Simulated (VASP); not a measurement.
# RbZnBr3 (Pm-3m) in VASP: further runs

RbZnBr3 is run at these levels: PBE, r2SCAN; tasks: single point.

All numbers are computed with VASP 6.6.1; they aren't measurements. Logs are shortened: lines on timing, memory, paths and dates and some standing lists are left out, and cuts for length are marked.

### 1 The cell of the first run

Symmetry: Pm-3m, No. 221, cubic system. Conventional cell: a = 5.266 Å, b = 5.266 Å, c = 5.266 Å, α = 90.00°, β = 90.00°, γ = 90.00°. Within 4.9 Å of Rb (site symmetry m-3m) lie 12 Br at 3.72 Å and 8 Zn at 4.56 Å. Within 3.5 Å of Zn (site symmetry m-3m) lie 6 Br at 2.63 Å. Br (site symmetry 4/mmm) has 2 Zn at 2.63 Å within 3.5 Å.

### 2 Single point, PBE (29.21 Å³/atom)

Contents of INCAR:

```
PREC = Accurate
ENCUT = 500
EDIFF = 1E-6
ISMEAR = 0
SIGMA = 0.01
LREAL = F
LASPH = T
NELM = 120
ALGO = Normal
ISIF = 2
LWAVE = F
LCHARG = T
GGA = PE
LELF = T
LVHAR = T
NBANDS = 29
GGA_COMPAT = F
```

Contents of KPOINTS:

```
regular mesh
0
Gamma
  4 4 4
```

Contents of POSCAR:

```
RbZnBr3
1.0
    5.2664514466      0.0000000000      0.0000000000
    0.0000000000      5.2664514466      0.0000000000
    0.0000000000      0.0000000000      5.2664514466
Rb Zn Br
1 1 3
Direct
    0.0000000000      0.0000000000      0.0000000000
    0.5000000000      0.5000000000      0.5000000000
    0.5000000000      0.5000000000      0.0000000000
    0.5000000000      0.0000000000      0.5000000000
    0.0000000000      0.5000000000      0.5000000000
```

Potentials or basis: VASP PAW PBE potentials, release 64 (Rb_sv, Zn, Br).

Command:

```bash
cat potpaw_PBE.64/Rb_sv/POTCAR potpaw_PBE.64/Zn/POTCAR potpaw_PBE.64/Br/POTCAR > POTCAR
mpirun -np 1 vasp_std > vasp.out
```

OUTCAR:

```text
PREC = Accurate
   ENCUT = 500
   EDIFF = 1E-6
   ISMEAR = 0
   LREAL = F
   LASPH = T
   NELM = 120
   ISIF = 2
   GGA = PE

 ion  position               nearest neighbor table
   1  0.000  0.000  0.000-   3 3.72   4 3.72   5 3.72   4 3.72   5 3.72   3 3.72   5 3.72   5 3.72
                             3 3.72   4 3.72   4 3.72   3 3.72
   2  0.500  0.500  0.500-   3 2.63   4 2.63   5 2.63   3 2.63   4 2.63   5 2.63
   3  0.500  0.500  0.000-   2 2.63   2 2.63   1 3.72   1 3.72   1 3.72   1 3.72
   4  0.500  0.000  0.500-   2 2.63   2 2.63   1 3.72   1 3.72   1 3.72   1 3.72
   5  0.000  0.500  0.500-   2 2.63   2 2.63   1 3.72   1 3.72   1 3.72   1 3.72

  LATTYP: Found a simple cubic cell.
 ALAT       =     5.2664514466

  Lattice vectors:

 A1 = (   5.2664514466,   0.0000000000,   0.0000000000)
 A2 = (   0.0000000000,   5.2664514466,   0.0000000000)
 A3 = (   0.0000000000,   0.0000000000,   5.2664514466)

Analysis of symmetry for initial positions (statically):
=====================================================================
 Subroutine PRICEL returns:
 Original cell was already a primitive cell.

 Routine SETGRP: Setting up the symmetry group for a
 simple cubic supercell.

 Subroutine GETGRP returns: Found 48 space group operations
 (whereof 48 operations were pure point group operations)
 out of a pool of 48 trial point group operations.

The static configuration has the point symmetry O_h .

Analysis of symmetry for dynamics (positions and initial velocities):
=====================================================================
 Subroutine PRICEL returns:
 Original cell was already a primitive cell.

 Routine SETGRP: Setting up the symmetry group for a
 simple cubic supercell.

 Subroutine GETGRP returns: Found 48 space group operations
 (whereof 48 operations were pure point group operations)
 out of a pool of 48 trial point group operations.

The dynamic configuration has the point symmetry O_h .

 Subroutine INISYM returns: Found 48 space group operations
 (whereof 48 operations are pure point group operations),
 and found     1 'primitive' translations

----------------------------------------------------------------------------------------

                                     Primitive cell

  volume of cell :     146.0677

  direct lattice vectors                    reciprocal lattice vectors
     5.266451447  0.000000000  0.000000000     0.189881177  0.000000000  0.000000000
     0.000000000  5.266451447  0.000000000     0.000000000  0.189881177  0.000000000
     0.000000000  0.000000000  5.266451447     0.000000000  0.000000000  0.189881177

  length of vectors
     5.266451447  5.266451447  5.266451447     0.189881177  0.189881177  0.189881177

  position of ions in fractional coordinates (direct lattice)
     0.000000000  0.000000000  0.000000000
     0.500000000  0.500000000  0.500000000
     0.500000000  0.500000000  0.000000000
     0.500000000  0.000000000  0.500000000
     0.000000000  0.500000000  0.500000000

  ion indices of the primitive-cell ions
   primitive index   ion index
                 1           1
                 2           2
                 3           3
                 4           4
                 5           5

----------------------------------------------------------------------------------------

 KPOINTS: regular mesh

Automatic generation of k-mesh.
 Grid dimensions read from file:
 generate k-points for:    4    4    4

 Generating k-lattice:

  Cartesian coordinates                     Fractional coordinates (reciprocal lattice)
     0.047470294  0.000000000  0.000000000     0.250000000  0.000000000  0.000000000
     0.000000000  0.047470294  0.000000000     0.000000000  0.250000000  0.000000000
     0.000000000  0.000000000  0.047470294     0.000000000  0.000000000  0.250000000

  Length of vectors
     0.047470294  0.047470294  0.047470294

  Shift w.r.t. Gamma in fractional coordinates (k-lattice)
     0.000000000  0.000000000  0.000000000

 Subroutine IBZKPT returns following result:
 ===========================================

 Found     10 irreducible k-points:

 Following reciprocal coordinates:
            Coordinates               Weight
  0.000000  0.000000  0.000000      1.000000
  0.250000  0.000000  0.000000      6.000000
  0.500000  0.000000  0.000000      3.000000
  0.250000  0.250000  0.000000     12.000000
  0.500000  0.250000  0.000000     12.000000
  0.500000  0.500000  0.000000      3.000000
  0.250000  0.250000  0.250000      8.000000
  0.500000  0.250000  0.250000     12.000000
  0.500000  0.500000  0.250000      6.000000
  0.500000  0.500000  0.500000      1.000000
   k-points           NKPTS =     10   k-points in BZ     NKDIM =     10   number of bands    NBANDS=     29
   number of dos      NEDOS =    301   number of ions     NIONS =      5
   total plane-waves  NPLWV =  64000
   dimension x,y,z NGX =    40 NGY =   40 NGZ =   40
   dimension x,y,z NGXF=    80 NGYF=   80 NGZF=   80
   ions per type =               1   1   3
   NGX,Y,Z   is equivalent  to a cutoff of  12.63, 12.63, 12.63 a.u.
   NGXF,Y,Z  is equivalent  to a cutoff of  25.25, 25.25, 25.25 a.u.
 SYSTEM =  unknown system
   PREC   = accura    normal or accurate (medium, high low for compatibility)
   ISTART =      0    job   : 0-new  1-cont  2-samecut
   ICHARG =      2    charge: 1-file 2-atom 10-const
   ISPIN  =      1    spin polarized calculation?
   LNONCOLLINEAR =      F non collinear calculations
   LSORBIT =      F    spin-orbit coupling
   LASPH  =      T    aspherical Exc in radial PAW
   ENCUT  =  500.0 eV  36.75 Ry    6.06 a.u.   9.60  9.60  9.60*2*pi/ulx,y,z
   NELM   =    120;   NELMIN=  2; NELMDL= -5     # of ELM steps
   EDIFF  = 0.1E-05   stopping-criterion for ELM
   LREAL  =      F    real-space projection
   EDIFFG = 0.1E-04   stopping-criterion for IOM
   NSW    =      0    number of steps for IOM
   IBRION =     -1    ionic relax: 0-MD 1-quasi-New 2-CG
   NFREE  =      0    steps in history (QN), initial steepest desc. (CG)
   ISIF   =      2    stress and relaxation
   ISYM   =      2    0-nonsym 1-usesym 2-fastsym
   POTIM  = 0.5000    time-step for ionic-motion
   TEBEG  =    0.0;   TEEND  =   0.0 temperature during run
   PSTRESS=    0.0 pullay stress
   NELECT =      42.0000    total number of electrons
   NUPDOWN=      -1.0000    fix difference up-down
   EMIN   =  10.00;   EMAX   =-10.00  energy-range for DOS
   EFERMI =   0.00;   METHOD = LEGACY
   ISMEAR =     0;   SIGMA  =   0.01  broadening in eV -4-tet -1-fermi 0-gaus
   EFERMI_NEDOS =   21; number of points for ismear=-14 and -15
   IALGO  =     38    algorithm
   IMIX   =      4    mixing-type and parameters
     AMIX     =   0.40;   BMIX     =  1.00
     AMIX_MAG =   1.60;   BMIX_MAG =  1.00
  volume/ion in A,a.u.               =      29.21       197.14
  Fermi-wavevector in a.u.,A,eV,Ry     =   1.080537  2.041920 15.885636  1.167561
  Thomas-Fermi vector in A             =   2.216531
   LORBIT       =      0    0 simple, 1 ext, 2 COOP (PROOUT), +10 PAW based schemes
   GGA     = PE    functional components
   LHFCALC =     F    Hartree Fock is set to
   AEXX    =    0.0000 exact exchange contribution
   IVDW    =     0    specifies the selected vdW correction
   LEPSILON=     F    determine dielectric tensor
   LRPA    =     F    only Hartree local field effects (RPA)
 non-spin polarized calculation
 Gauss-broadening in eV      SIGMA  =   0.01
  energy-cutoff  :      500.00
  volume of cell :      146.07
 maximum number of plane-waves:      3743
 NGX is ok and might be reduce to    40

 number of electron      42.0000016 magnetization

 Free energy of the ion-electron system (eV)
  ---------------------------------------------------
  ext. energy  EPLUGINS =         0.00000000
  ---------------------------------------------------
  free energy    TOTEN  =       -12.71192363 eV

  energy without entropy =      -12.71192363  energy(sigma->0) =      -12.71192363

 E-fermi :   0.0929     XC(G=0):  -8.4838

 val. band max:        0.0414845105   @ k =   0.5000   0.5000   0.5000
 cond. band min:       0.2087333259   @ k =   0.0000   0.0000   0.0000
 fundamental gap:      0.1672488154
 Fermi energy:         0.0928549394

 k-point     1 :       0.0000    0.0000    0.0000
  band No.  band energies     occupation
      1     -24.9627      2.00000
      2     -13.9139      2.00000
      3     -13.0976      2.00000
      4     -13.0976      2.00000
      5      -9.0714      2.00000
      6      -9.0714      2.00000
[... 21 lines left out ...]
     28       6.8768      0.00000
     29      10.2854      0.00000

 k-point     2 :       0.2500    0.0000    0.0000
  band No.  band energies     occupation
      1     -24.9621      2.00000
      2     -13.8216      2.00000
      3     -13.1909      2.00000
      4     -13.0940      2.00000
      5      -9.0652      2.00000
      6      -9.0652      2.00000
[... 21 lines left out ...]
     28       7.5878      0.00000
     29       9.3177      0.00000

 k-point     3 :       0.5000    0.0000    0.0000
  band No.  band energies     occupation
      1     -24.9616      2.00000
      2     -13.6868      2.00000
      3     -13.3265      2.00000
      4     -13.0905      2.00000
      5      -9.0590      2.00000
      6      -9.0590      2.00000
[... 21 lines left out ...]
     28       8.2967      0.00000
     29       9.1777      0.00000

 k-point     4 :       0.2500    0.2500    0.0000
  band No.  band energies     occupation
      1     -24.9616      2.00000
      2     -13.7295      2.00000
      3     -13.2167      2.00000
      4     -13.1457      2.00000
      5      -9.0664      2.00000
      6      -9.0594      2.00000
[... 21 lines left out ...]
     28       8.1766      0.00000
     29       8.6191      0.00000

 k-point     5 :       0.5000    0.2500    0.0000
  band No.  band energies     occupation
      1     -24.9611      2.00000
      2     -13.5883      2.00000
      3     -13.3279      2.00000
      4     -13.1611      2.00000
      5      -9.0617      2.00000
      6      -9.0536      2.00000
[... 21 lines left out ...]
     28       8.3187      0.00000
     29       8.6792      0.00000

 k-point     6 :       0.5000    0.5000    0.0000
  band No.  band energies     occupation
      1     -24.9606      2.00000
      2     -13.3921      2.00000
      3     -13.3294      2.00000
      4     -13.3294      2.00000
      5      -9.0640      2.00000
      6      -9.0640      2.00000
[... 21 lines left out ...]
     28       8.7474      0.00000
     29       8.7503      0.00000

 k-point     7 :       0.2500    0.2500    0.2500
  band No.  band energies     occupation
      1     -24.9612      2.00000
      2     -13.6438      2.00000
      3     -13.2096      2.00000
      4     -13.2096      2.00000
      5      -9.0758      2.00000
      6      -9.0758      2.00000
[... 21 lines left out ...]
     28       8.0621      0.00000
     29       8.9973      0.00000

 k-point     8 :       0.5000    0.2500    0.2500
  band No.  band energies     occupation
      1     -24.9607      2.00000
      2     -13.5077      2.00000
      3     -13.3236      2.00000
      4     -13.2025      2.00000
      5      -9.0853      2.00000
      6      -9.0680      2.00000
[... 21 lines left out ...]
     28       8.2458      0.00000
     29       8.8066      0.00000

 k-point     9 :       0.5000    0.5000    0.2500
  band No.  band energies     occupation
      1     -24.9602      2.00000
      2     -13.3512      2.00000
      3     -13.3193      2.00000
      4     -13.3193      2.00000
      5      -9.0880      2.00000
      6      -9.0880      2.00000
[... 21 lines left out ...]
     28       8.1490      0.00000
     29       8.7537      0.00000

 k-point    10 :       0.5000    0.5000    0.5000
  band No.  band energies     occupation
      1     -24.9598      2.00000
      2     -13.3090      2.00000
      3     -13.3090      2.00000
      4     -13.3090      2.00000
      5      -9.1120      2.00000
      6      -9.1120      2.00000
[... 21 lines left out ...]
     28       8.0039      0.00000
     29       8.0039      0.00000

------------------------ aborting loop because EDIFF is reached ----------------------------------------

  FORCE on cell =-STRESS in cart. coord.  units (eV):
  Direction    XX          YY          ZZ          XY          YZ          ZX
  --------------------------------------------------------------------------------------
  -------------------------------------------------------------------------------------
  Total        0.9050439      0.9050439      0.9050439      0.0000000      0.0000000     -0.0000000
  in kB        9.9271814      9.9271814      9.9271814      0.0000000      0.0000000     -0.0000000
  external PRESSURE =       9.9271814 kB  Pullay stress =       0.0000000 kB

 VOLUME and BASIS-vectors are now :
 -----------------------------------------------------------------------------
  energy-cutoff  :      500.00
  volume of cell :      146.07
      direct lattice vectors                 reciprocal lattice vectors
     5.266451447  0.000000000  0.000000000     0.189881177  0.000000000  0.000000000
     0.000000000  5.266451447  0.000000000     0.000000000  0.189881177  0.000000000
     0.000000000  0.000000000  5.266451447     0.000000000  0.000000000  0.189881177

 POSITION                                       TOTAL-FORCE (eV/Angst)
 -----------------------------------------------------------------------------------
      0.00000      0.00000      0.00000         0.000000      0.000000      0.000000
      2.63323      2.63323      2.63323         0.000000      0.000000      0.000000
      2.63323      2.63323      0.00000         0.000000      0.000000      0.000000
      2.63323      0.00000      2.63323         0.000000      0.000000      0.000000
      0.00000      2.63323      2.63323         0.000000      0.000000      0.000000
 -----------------------------------------------------------------------------------
    total drift:                               -0.000000      0.000000     -0.000000

  FREE ENERGIE OF THE ION-ELECTRON SYSTEM (eV)
  ---------------------------------------------------
  free  energy   TOTEN  =       -12.7119236307 eV

  energy  without entropy=      -12.7119236307  energy(sigma->0) =      -12.71192363
```

It took 69 s on 1 thread of Intel Xeon 8481C, shared host; peak memory 0.25 GiB.

Results:

```
Free energy            : -12.7119 eV
Pressure               : 1.0 GPa
Band gap on the k mesh : 0.17 eV (least direct gap 0.64 eV)
```

Caveat: semilocal functionals underestimate gaps, and a narrow one can read as zero. A k mesh can miss the band edges.

[end of part 1 of 3]
